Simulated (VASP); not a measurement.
# BP (I4cm) in VASP: further runs

Runs on BP. Level: PBE. Tasks: relaxation of cell and atoms, single point.

All numbers are computed with VASP 6.6.1; they aren't measurements. Logs are shortened: lines on timing, memory, paths and dates and some standing lists are left out, and cuts for length are marked.

## (1) The cell of the first run

It takes space group I4cm (No. 108, tetragonal). The conventional cell has a = 6.113 Å, b = 6.113 Å, c = 5.044 Å, α = 90.00°, β = 90.00°, γ = 90.00°. Within 2.6 Å of B (site symmetry m) lie 4 P at 1.87 to 1.92 Å and 1 B at 2.56 Å. P (site symmetry m) has 4 B at 1.87 to 1.92 Å and 1 P at 2.56 Å within 2.6 Å.

The cell was generated, and may not be a known phase.

## (2) Relaxation of cell and atoms, PBE

Contents of INCAR:

```
  PREC = Accurate
  ENCUT = 600
  EDIFF = 1E-7
  ISMEAR = 0
  SIGMA = 0.1
  LREAL = False
  LASPH = True
  NELM = 80
  ALGO = Normal
  ISIF = 3
  LWAVE = False
  LCHARG = False
  GGA = PE
  IBRION = 2
  NSW = 90
  EDIFFG = -0.04
```

Contents of KPOINTS:

```
Automatic mesh
0
Gamma
  4 4 4
```

Contents of POSCAR:

```
BP
1.0
   -3.0564071300      3.0564071300      2.5219117600
    3.0564071300     -3.0564071300      2.5219117600
    3.0564071300      3.0564071300     -2.5219117600
B P
4 4
Direct
    0.5385858800      0.0385858800      0.2035503400
    0.8350355400      0.3350355400      0.7964496600
    0.0385858800      0.8350355400      0.5000000000
    0.3350355400      0.5385858800      0.5000000000
    0.6649644600      0.4614141200      0.5000000000
    0.9614141200      0.1649644600      0.5000000000
    0.1649644600      0.6649644600      0.2035503400
    0.4614141200      0.9614141200      0.7964496600
```

Potentials or basis: VASP PAW PBE potentials, release 64 (B, P).

Launch:

```console
$ cat potpaw_PBE.64/B/POTCAR potpaw_PBE.64/P/POTCAR > POTCAR
$ mpirun -np 1 vasp_std > vasp.out
```

OUTCAR:

```text
PREC = Accurate
   ENCUT = 600
   EDIFF = 1E-7
   ISMEAR = 0
   LREAL = False
   LASPH = True
   NELM = 80
   ISIF = 3
   GGA = PE
   IBRION = 2
   NSW = 90
   EDIFFG = -0.04

 ion  position               nearest neighbor table
   1  0.539  0.039  0.204-   8 1.87   7 1.88   5 1.92   6 1.92
   2  0.835  0.335  0.796-   7 1.87   8 1.88   5 1.92   6 1.92
   3  0.039  0.835  0.500-   6 1.87   5 1.88   7 1.92   8 1.92
   4  0.335  0.539  0.500-   5 1.87   6 1.88   7 1.92   8 1.92
   5  0.665  0.461  0.500-   4 1.87   3 1.88   1 1.92   2 1.92   6 2.56
   6  0.961  0.165  0.500-   3 1.87   4 1.88   1 1.92   2 1.92   5 2.56
   7  0.165  0.665  0.204-   2 1.87   1 1.88   3 1.92   4 1.92   8 2.56
   8  0.461  0.961  0.796-   1 1.87   2 1.88   3 1.92   4 1.92   7 2.56

  LATTYP: Found a body centered tetragonal cell.
 ALAT       =     6.1128142600
 C/A-ratio  =     0.8251229803

  Lattice vectors:

 A1 = (  -3.0564071300,   3.0564071300,   2.5219117600)
 A2 = (   3.0564071300,  -3.0564071300,   2.5219117600)
 A3 = (   3.0564071300,   3.0564071300,  -2.5219117600)

Analysis of symmetry for initial positions (statically):
=====================================================================
 Subroutine PRICEL returns:
 Original cell was already a primitive cell.

 Routine SETGRP: Setting up the symmetry group for a
 body centered tetragonal supercell.

 Subroutine GETGRP returns: Found  8 space group operations
 (whereof  4 operations were pure point group operations)
 out of a pool of 16 trial point group operations.

The static configuration has the point symmetry     .
 The point group associated with its full space group is C_4v.

Analysis of symmetry for dynamics (positions and initial velocities):
=====================================================================
 Subroutine PRICEL returns:
 Original cell was already a primitive cell.

 Routine SETGRP: Setting up the symmetry group for a
 body centered tetragonal supercell.

 Subroutine GETGRP returns: Found  8 space group operations
 (whereof  4 operations were pure point group operations)
 out of a pool of 16 trial point group operations.

The dynamic configuration has the point symmetry C_4v.
 The point group associated with its full space group is C_4v.

 Subroutine INISYM returns: Found  8 space group operations
 (whereof  4 operations are pure point group operations),
 and found     1 'primitive' translations

----------------------------------------------------------------------------------------

                                     Primitive cell

  volume of cell :      94.2350

  direct lattice vectors                    reciprocal lattice vectors
    -3.056407130  3.056407130  2.521911760     0.000000000  0.163590771  0.198262290
     3.056407130 -3.056407130  2.521911760     0.163590771  0.000000000  0.198262290
     3.056407130  3.056407130 -2.521911760     0.163590771  0.163590771  0.000000000

  length of vectors
     5.004326929  5.004326929  5.004326929     0.257040612  0.257040612  0.231352288

  position of ions in fractional coordinates (direct lattice)
     0.538585880  0.038585880  0.203550340
     0.835035540  0.335035540  0.796449660
     0.038585880  0.835035540  0.500000000
     0.335035540  0.538585880  0.500000000
     0.664964460  0.461414120  0.500000000
     0.961414120  0.164964460  0.500000000
     0.164964460  0.664964460  0.203550340
     0.461414120  0.961414120  0.796449660

  ion indices of the primitive-cell ions
   primitive index   ion index
                 1           1
                 2           2
                 3           3
                 4           4
                 5           5
                 6           6
                 7           7
                 8           8

----------------------------------------------------------------------------------------

 KPOINTS: Automatic mesh

Automatic generation of k-mesh.
 Grid dimensions read from file:
 generate k-points for:    4    4    4

 Generating k-lattice:

  Cartesian coordinates                     Fractional coordinates (reciprocal lattice)
     0.000000000  0.040897693  0.049565572     0.250000000  0.000000000  0.000000000
     0.040897693  0.000000000  0.049565572     0.000000000  0.250000000  0.000000000
     0.040897693  0.040897693  0.000000000     0.000000000  0.000000000  0.250000000

  Length of vectors
     0.064260153  0.064260153  0.057838072

  Shift w.r.t. Gamma in fractional coordinates (k-lattice)
     0.000000000  0.000000000  0.000000000

 Subroutine IBZKPT returns following result:
 ===========================================

 Found     13 irreducible k-points:

 Following reciprocal coordinates:
            Coordinates               Weight
  0.000000  0.000000  0.000000      1.000000
  0.250000  0.000000  0.000000      8.000000
  0.500000  0.000000  0.000000      4.000000
  0.250000  0.250000  0.000000      8.000000
  0.500000  0.250000  0.000000     16.000000
 -0.250000  0.250000  0.000000      4.000000
  0.500000  0.500000  0.000000      2.000000
  0.250000  0.250000  0.250000      2.000000
 -0.250000  0.250000  0.250000      4.000000
  0.500000  0.500000  0.250000      4.000000
 -0.250000  0.500000  0.250000      8.000000
 -0.250000 -0.250000  0.250000      2.000000
  0.500000  0.500000  0.500000      1.000000
   k-points           NKPTS =     13   k-points in BZ     NKDIM =     13   number of bands    NBANDS=     21
   number of dos      NEDOS =    301   number of ions     NIONS =      8
   total plane-waves  NPLWV =  64000
   dimension x,y,z NGX =    40 NGY =   40 NGZ =   40
   dimension x,y,z NGXF=    80 NGYF=   80 NGZF=   80
   ions per type =               4   4
   NGX,Y,Z   is equivalent  to a cutoff of  13.29, 13.29, 13.29 a.u.
   NGXF,Y,Z  is equivalent  to a cutoff of  26.58, 26.58, 26.58 a.u.
 SYSTEM =  unknown system
   PREC   = accura    normal or accurate (medium, high low for compatibility)
   ISTART =      0    job   : 0-new  1-cont  2-samecut
   ICHARG =      2    charge: 1-file 2-atom 10-const
   ISPIN  =      1    spin polarized calculation?
   LNONCOLLINEAR =      F non collinear calculations
   LSORBIT =      F    spin-orbit coupling
   LASPH  =      T    aspherical Exc in radial PAW
   ENCUT  =  600.0 eV  44.10 Ry    6.64 a.u.   9.99  9.99  9.99*2*pi/ulx,y,z
   NELM   =     80;   NELMIN=  2; NELMDL= -5     # of ELM steps
   EDIFF  = 0.1E-06   stopping-criterion for ELM
   LREAL  =      F    real-space projection
   EDIFFG = -.4E-01   stopping-criterion for IOM
   NSW    =     90    number of steps for IOM
   IBRION =      2    ionic relax: 0-MD 1-quasi-New 2-CG
   NFREE  =      1    steps in history (QN), initial steepest desc. (CG)
   ISIF   =      3    stress and relaxation
   ISYM   =      2    0-nonsym 1-usesym 2-fastsym
   POTIM  = 0.5000    time-step for ionic-motion
   TEBEG  =    0.0;   TEEND  =   0.0 temperature during run
   PSTRESS=    0.0 pullay stress
   NELECT =      32.0000    total number of electrons
   NUPDOWN=      -1.0000    fix difference up-down
   EMIN   =  10.00;   EMAX   =-10.00  energy-range for DOS
   EFERMI =   0.00;   METHOD = LEGACY
   ISMEAR =     0;   SIGMA  =   0.10  broadening in eV -4-tet -1-fermi 0-gaus
   EFERMI_NEDOS =   21; number of points for ismear=-14 and -15
   IALGO  =     38    algorithm
   IMIX   =      4    mixing-type and parameters
     AMIX     =   0.40;   BMIX     =  1.00
     AMIX_MAG =   1.60;   BMIX_MAG =  1.00
  volume/ion in A,a.u.               =      11.78        79.49
  Fermi-wavevector in a.u.,A,eV,Ry     =   1.142144  2.158339 17.748693  1.304492
  Thomas-Fermi vector in A             =   2.278842
   LORBIT       =      0    0 simple, 1 ext, 2 COOP (PROOUT), +10 PAW based schemes
   GGA     = PE    functional components
   LHFCALC =     F    Hartree Fock is set to
   AEXX    =    0.0000 exact exchange contribution
   IVDW    =     0    specifies the selected vdW correction
   LEPSILON=     F    determine dielectric tensor
   LRPA    =     F    only Hartree local field effects (RPA)
 conjugate gradient relaxation of ions
 non-spin polarized calculation
 Gauss-broadening in eV      SIGMA  =   0.10
  energy-cutoff  :      600.00
  volume of cell :       94.24
 maximum number of plane-waves:      3170
   NGX = 19   NGY = 19   NGZ = 19

--------------------------------------- Ionic step        1  -------------------------------------------

 number of electron      32.0000002 magnetization

 Free energy of the ion-electron system (eV)
  ---------------------------------------------------
  ext. energy  EPLUGINS =         0.00000000
  ---------------------------------------------------
  free energy    TOTEN  =       -49.47303157 eV

  energy without entropy =      -49.47303157  energy(sigma->0) =      -49.47303157

------------------------ aborting loop because EDIFF is reached ----------------------------------------

  FORCE on cell =-STRESS in cart. coord.  units (eV):
  Direction    XX          YY          ZZ          XY          YZ          ZX
  --------------------------------------------------------------------------------------
  -------------------------------------------------------------------------------------
  Total        9.4816494      9.4816494     17.1107768      0.0000000      0.0000000      0.0000000
  in kB      161.2063660    161.2063660    290.9162776      0.0000000      0.0000000      0.0000000
  external PRESSURE =     204.4430032 kB  Pullay stress =       0.0000000 kB
[... 27 lines left out ...]
  energy  without entropy=      -49.4730315696  energy(sigma->0) =      -49.47303157

--------------------------------------- Ionic step        2  -------------------------------------------

 number of electron      32.0000000 magnetization

 E-fermi :   5.5665     XC(G=0):  -9.7036

 val. band max:        5.1445781286   @ k =   0.5000   0.5000   0.5000
 cond. band min:       6.5339844289   @ k =  -0.2500   0.2500   0.0000
 fundamental gap:      1.3894063003
 Fermi energy:         5.5665083577

 k-point     1 :       0.0000    0.0000    0.0000
  band No.  band energies     occupation
      1      -9.4601      2.00000
      2      -5.9000      2.00000
      3      -4.5775      2.00000
      4      -4.5775      2.00000
      5      -3.4778      2.00000
      6      -2.1198      2.00000
[... 550 lines left out ...]
  energy  without entropy=      -50.1976310056  energy(sigma->0) =      -50.19763101

--------------------------------------- Ionic step        8  -------------------------------------------

 number of electron      32.0000000 magnetization

 Free energy of the ion-electron system (eV)
  ---------------------------------------------------
  ext. energy  EPLUGINS =         0.00000000
  ---------------------------------------------------
  free energy    TOTEN  =       -50.19783561 eV

  energy without entropy =      -50.19783561  energy(sigma->0) =      -50.19783561

 E-fermi :   6.5556     XC(G=0): -10.0771

 val. band max:        6.1424455001   @ k =   0.5000   0.5000   0.5000
 cond. band min:       7.3916874284   @ k =  -0.2500   0.2500   0.0000
 fundamental gap:      1.2492419283
 Fermi energy:         6.5555694491

 k-point     1 :       0.0000    0.0000    0.0000
  band No.  band energies     occupation
      1      -9.3200      2.00000
      2      -5.3017      2.00000
      3      -3.7753      2.00000
      4      -3.7753      2.00000
      5      -2.9515      2.00000
      6      -1.4865      2.00000
[... 336 lines left out ...]
  FREE ENERGIE OF THE ION-ELECTRON SYSTEM (eV)
  ---------------------------------------------------
  free  energy   TOTEN  =       -50.1978356142 eV

  energy  without entropy=      -50.1978356142  energy(sigma->0) =      -50.19783561

 reached required accuracy - stopping structural energy minimisation
```

Run time: 3.9 min. Hardware: 1 thread of Oxide Virtual Turin-like, shared host; peak memory 0.2 GiB.

Results:

```
Free energy                           : -50.1978 eV
Relaxed volume                        : 13.21 Å³/atom
Relaxed cell                          : a = 5.190 Å, b = 5.190 Å, c = 5.190 Å, α = 105.26°, β = 105.26°, γ = 118.27°
Space group after relaxing (to 0.1 Å) : I4cm (No. 108)
Energy gained by relaxing             : 90.6 meV/atom
Ionic steps                           : 8
Pressure after relaxing               : 0.0 GPa
Largest force after relaxing          : 0.023 eV/Å
Band gap on the k mesh                : 1.25 eV (least direct gap 1.60 eV)
```

Forces on the atoms (eV/Å):
```
B   -0.001 -0.001 -0.005
B    0.001  0.001 -0.005
B    0.001 -0.001 -0.005
B   -0.001  0.001 -0.005
P    0.016 -0.016  0.005
P   -0.016  0.016  0.005
P   -0.016 -0.016  0.005
P    0.016  0.016  0.005
```

Step by step:
```csv
step,energy change (eV),largest force (eV/Å),pressure (GPa),volume (Å³)
1,0.0000,0.3332,20.44,94.24
2,-0.2492,0.6710,-11.14,116.19
3,-0.7076,0.4312,0.17,105.51
4,-0.7077,0.4231,0.48,105.28
5,-0.7162,0.3081,-0.37,106.10
6,-0.7234,0.0726,-0.06,105.77
7,-0.7246,0.0412,-0.02,105.74
8,-0.7248,0.0226,0.00,105.72
```

Final structure:
```cif
data_structure
_symmetry_space_group_name_H-M 'P 1'
_symmetry_Int_Tables_number 1
_cell_length_a 5.1905
_cell_length_b 5.1905
_cell_length_c 5.1905
_cell_angle_alpha 105.260
_cell_angle_beta 105.260
_cell_angle_gamma 118.267
_cell_volume 105.72
loop_
_atom_site_label
_atom_site_type_symbol
_atom_site_fract_x
_atom_site_fract_y
_atom_site_fract_z
_atom_site_occupancy
B1 B 0.53876 0.03876 0.20544 1
B2 B 0.83332 0.33332 0.79456 1
B3 B 0.03876 0.83332 0.50000 1
B4 B 0.33332 0.53876 0.50000 1
P1 P 0.66484 0.46308 0.50000 1
P2 P 0.96308 0.16484 0.50000 1
P3 P 0.16484 0.66484 0.20176 1
P4 P 0.46308 0.96308 0.79824 1
```

Levels at points of the mesh, in eV from the valence-band top:
```tsv
k point	band 14	band 15	band 16	band 17	band 18	band 19
(0.00, 0.00, 0.00)	-0.40	-0.08	-0.08	1.58	1.81	1.81
(0.50, 0.00, 0.00)	-3.27	-2.23	-2.23	2.70	2.70	3.54
(0.50, 0.50, 0.00)	-2.41	-1.86	-0.95	1.70	2.85	3.14
(0.50, 0.50, 0.50)	-2.18	-2.18	0.00	1.74	2.78	3.17
```

A k mesh can miss the band edges.

[end of part 1 of 2]
